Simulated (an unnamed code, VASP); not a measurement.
# Cu3O2: VASP beside the unnamed code

```
CELL_PARAMETERS angstrom
2.60702 1.50516 2.10526
-2.60702 1.50516 2.10526
0.00000 -3.01032 2.10526
ATOMIC_POSITIONS crystal
Cu 0.00000 0.25000 0.75000
Cu 0.75000 0.00000 0.25000
Cu 0.25000 0.75000 0.00000
O 0.26000 0.26000 0.26000
O 0.74000 0.74000 0.74000
```

Change from the starting cell: species swapped into the Ni3Se2 type (R32, No. 155).

Alike in both runs: task single point; functional PBE; k mesh 6 × 6 × 6; occupations gaussian, width 0.1 eV; collinear spin.

|  | VASP | unnamed code |
| --- | --- | --- |
| version | VASP 6.6.1 | unnamed code |
| potentials or method | VASP PAW PBE potentials, release 64 (Cu, O) | scalar-relativistic, plane waves, PAW |
| plane-wave cutoff (eV) | 520 | 420 |
| valence electrons in the cell | 45 | 69 |

```csv
,VASP,unnamed code,unnamed code less VASP
gap on the k mesh at the Fermi level (eV),none,none,-
rms of the force components (eV/Å),0.772,0.758,-0.0138
net moment per atom (μB),0.20,0.20,+0.001
size of the moment on the site where the two differ most (μB),0.23,0.25,+0.015
```

Site moments also hang on the region over which each program counts them. Atom by atom the forces differ by 0.014 eV/Å (rms over components). A gap of «none» marks a metal or a gap that the smearing closes. VASP's potentials hold 45 valence electrons a cell and the unnamed code's 69, so a difference there can come from the potentials and not from the codes.

Time and hardware:

- unnamed code: 25 s of wall time on 1 thread of an Arm Neoverse V2, started by `dft run input.yaml --threads 1 --pin off --max-ram 2560MiB --backend cpu --events-out ev --progress --plain --runs-dir out`.

Each time is that of a single run on a host shared with other jobs, which can slow it. A run may also have computed things that aren't shown. The unnamed code was a development build.
